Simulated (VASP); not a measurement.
# SiGe in VASP: further runs, part 2 of 2

VASP 6.6.1.

## Step 5: Single point, PBE

This run uses another cell than the first one.

File INCAR:

```
PREC = Accurate
ENCUT = 410
EDIFF = 1E-6
ISMEAR = 0
SIGMA = 0.1
LREAL = False
LASPH = True
NELM = 120
ALGO = Normal
ISIF = 2
LWAVE = False
LCHARG = False
LDIPOL = True
IDIPOL = 3
DIPOL = 0.5 0.5 0.500
GGA = PE
NBANDS = 16
GGA_COMPAT = False
NELMDL = -8
```

File KPOINTS:

```
regular mesh
0
Gamma
  12 12 1
```

File POSCAR:

```
SiGe
1.0
    3.7950000000      0.0000000000      0.0000000000
   -1.8975000000      3.2865664074      0.0000000000
    0.0000000000      0.0000000000     28.0000000000
Si Ge
1 1
Direct
    0.3333333333      0.6666666667      0.5076607143
    0.6666666667      0.3333333333      0.4923392857
```

Potentials or basis: VASP PAW PBE potentials, release 64 (Si, Ge_d).

The run is started by

```console
cat potpaw_PBE.64/Si/POTCAR potpaw_PBE.64/Ge_d/POTCAR > POTCAR
mpirun -np 1 vasp_std > vasp.out
```

OUTCAR:

```text
PREC = Accurate
   ENCUT = 410
   EDIFF = 1E-6
   ISMEAR = 0
   LREAL = False
   LASPH = True
   NELM = 120
   ISIF = 2
   GGA = PE
   NELMDL = -8

 ion  position               nearest neighbor table
   1  0.333  0.667  0.508-   2 2.23   2 2.23   2 2.23
   2  0.667  0.333  0.492-   1 2.23   1 2.23   1 2.23

  LATTYP: Found a hexagonal cell.
 ALAT       =     3.7950000000
 C/A-ratio  =     7.3781291173

  Lattice vectors:

 A1 = (   3.7950000000,   0.0000000000,   0.0000000000)
 A2 = (  -1.8975000000,   3.2865664074,   0.0000000000)
 A3 = (   0.0000000000,   0.0000000000,  28.0000000000)

[... 547 lines left out ...]
  --------------------------------------------------------------------------------------
  -------------------------------------------------------------------------------------
  Total        3.7160401      3.7160401      0.1758634     -0.0000000      0.0000000      0.0000000
  in kB       17.0482087     17.0482087      0.8068146     -0.0000000      0.0000000      0.0000000
  external PRESSURE =      11.6344107 kB  Pullay stress =       0.0000000 kB

 VOLUME and BASIS-vectors are now :
 -----------------------------------------------------------------------------
  energy-cutoff  :      410.00
  volume of cell :      349.23
      direct lattice vectors                 reciprocal lattice vectors
     3.795000000  0.000000000  0.000000000     0.263504611  0.152134458  0.000000000
    -1.897500000  3.286566407  0.000000000     0.000000000  0.304268917  0.000000000
     0.000000000  0.000000000 28.000000000     0.000000000  0.000000000  0.035714286

 POSITION                                       TOTAL-FORCE (eV/Angst)
 -----------------------------------------------------------------------------------
     -0.00000      2.19104     14.21450        -0.000000     -0.000000      0.539326
      1.89750      1.09552     13.78550         0.000000      0.000000     -0.539326
 -----------------------------------------------------------------------------------
    total drift:                                0.000001      0.000000      0.000181

  FREE ENERGIE OF THE ION-ELECTRON SYSTEM (eV)
  ---------------------------------------------------
  free  energy   TOTEN  =        -8.5952775471 eV

  energy  without entropy=       -8.5937372585  energy(sigma->0) =       -8.59450740

 vacuum level on the upper side and lower side of the slab         1.220         1.159
```

OSZICAR:

```text
N       E                     dE             d eps       ncg     rms          rms(c)
DAV:   1     0.808351045320E+02    0.80835E+02   -0.72790E+03   728   0.781E+02
DAV:   2    -0.869949681897E+00   -0.81705E+02   -0.79148E+02   744   0.180E+02
DAV:   3    -0.848886052569E+01   -0.76189E+01   -0.75961E+01   792   0.693E+01
[... 16 lines left out ...]
DAV:  20    -0.859521643811E+01   -0.52461E-04   -0.21553E-06   656   0.458E-03    0.833E-04
DAV:  21    -0.859525951834E+01   -0.43080E-04   -0.29042E-06   608   0.410E-03    0.640E-04
DAV:  22    -0.859526645983E+01   -0.69415E-05   -0.12641E-07   608   0.135E-03    0.335E-04
DAV:  23    -0.859527694470E+01   -0.10485E-04   -0.44374E-07   560   0.166E-03    0.353E-04
DAV:  24    -0.859527754712E+01   -0.60242E-06   -0.85571E-09   664   0.833E-04
   1 F= -.85952775E+01 E0= -.85945074E+01  d E =-.154029E-02
```

Run time: 2.5 min. Hardware: 1 thread of Intel Xeon 8481C, shared host; peak memory 0.42 GiB.

Results:

| Quantity | Value |
| --- | --- |
| Free energy | -8.5953 eV |
| Largest force | 0.539 eV/Å |
| Band gap on the k mesh | 0.03 eV |

Forces on the atoms (eV/Å):
```
Si   0.000  0.000  0.539
Ge   0.000  0.000 -0.539
```

Levels at points of the mesh, in eV from the valence-band top:
| k point | band 5 | band 6 | band 7 | band 8 | band 9 | band 10 | band 11 | band 12 | band 13 | band 14 |
| --- | --- | --- | --- | --- | --- | --- | --- | --- | --- | --- |
| (0.00, 0.00, 0.00) | -24.48 | -12.03 | -3.46 | -1.07 | -1.07 | 1.81 | 2.66 | 3.50 | 3.50 | 4.20 |
| (0.50, 0.00, 0.00) | -24.47 | -9.70 | -7.72 | -2.74 | -1.11 | 0.71 | 1.31 | 5.81 | 6.53 | 7.38 |

Caveat: semilocal functionals underestimate gaps, and a narrow one can read as zero.

## Step 6: Single point, PBE

This run uses another cell than the first one.

File INCAR:

```
  PREC = Accurate
  ENCUT = 410
  EDIFF = 1E-6
  ISMEAR = 0
  SIGMA = 0.1
  LREAL = False
  LASPH = True
  NELM = 120
  ALGO = Normal
  ISIF = 2
  LWAVE = False
  LCHARG = False
  LDIPOL = True
  IDIPOL = 3
  DIPOL = 0.5 0.5 0.500
  GGA = PE
  NBANDS = 16
  GGA_COMPAT = False
  NELMDL = -8
```

KPOINTS is that of step 5.

File POSCAR:

```
SiGe
1.0
    4.0480000000      0.0000000000      0.0000000000
   -2.0240000000      3.5056708345      0.0000000000
    0.0000000000      0.0000000000     28.0000000000
Si Ge
1 1
Direct
    0.3333333333      0.6666666667      0.5153035714
    0.6666666667      0.3333333333      0.4846964286
```

Potentials or basis: VASP PAW PBE potentials, release 64 (Si, Ge_d).

The run is started by

```console
cat potpaw_PBE.64/Si/POTCAR potpaw_PBE.64/Ge_d/POTCAR > POTCAR
mpirun -np 1 vasp_std > vasp.out
```

Wall time 5.2 min (1 thread of Intel Xeon 8481C, shared host); peak memory 0.41 GiB.

Results (log left out):

| Property | Result |
| --- | --- |
| Free energy | -8.5467 eV |
| Largest force | 1.221 eV/Å |
| Band gap on the k mesh | 0.01 eV |

Forces in eV/Å, atoms in the order of the input:
```
Si   0.000  0.000 -1.221
Ge   0.000  0.000  1.221
```

Levels at points of the mesh, in eV from the valence-band top:
| k point | band 5 | band 6 | band 7 | band 8 | band 9 | band 10 | band 11 | band 12 | band 13 | band 14 |
| --- | --- | --- | --- | --- | --- | --- | --- | --- | --- | --- |
| (0.00, 0.00, 0.00) | -23.96 | -10.21 | -3.37 | -0.06 | -0.06 | 1.43 | 1.97 | 3.81 | 3.81 | 4.36 |
| (0.50, 0.00, 0.00) | -23.95 | -8.32 | -6.42 | -1.44 | -1.07 | 0.59 | 2.02 | 5.09 | 6.16 | 6.31 |

Caveat: the smearing spreads over this small gap; semilocal functionals underestimate gaps, and a narrow one can read as zero.

## Step 7: Summary

| cell | gap on the mesh (eV) | largest force (eV/Å) |
| --- | --- | --- |
| a = 3.947, b = 3.947, c = 28.000 Å, angles 90.0, 90.0, 120.0°, 2 atoms, atomic positions A | none | 0.01 |
| a = 4.099, b = 4.099, c = 28.000 Å, angles 90.0, 90.0, 120.0°, 2 atoms, atomic positions B | none | 0.19 |
| a = 3.744, b = 3.744, c = 28.000 Å, angles 90.0, 90.0, 120.0°, 2 atoms, atomic positions C | 0.03 | 0.03 |
| a = 3.795, b = 3.795, c = 28.000 Å, angles 90.0, 90.0, 120.0°, 2 atoms, atomic positions D | 0.03 | 0.54 |
| a = 4.048, b = 4.048, c = 28.000 Å, angles 90.0, 90.0, 120.0°, 2 atoms, atomic positions E | 0.01 | 1.22 |

Alike in all rows: task single point; level PBE; potentials or basis VASP PAW PBE potentials, release 64 (Si, Ge_d); no spin polarisation; k mesh 12 × 12 × 1; cutoff (eV) 410; smearing gaussian 0.1 eV.

Caveats: semilocal functionals underestimate gaps, and a narrow one can read as zero (at least some runs); the smearing spreads over this small gap (at least some runs).

Total energies depend on the potentials used, so only differences within one code and one set of settings carry meaning.
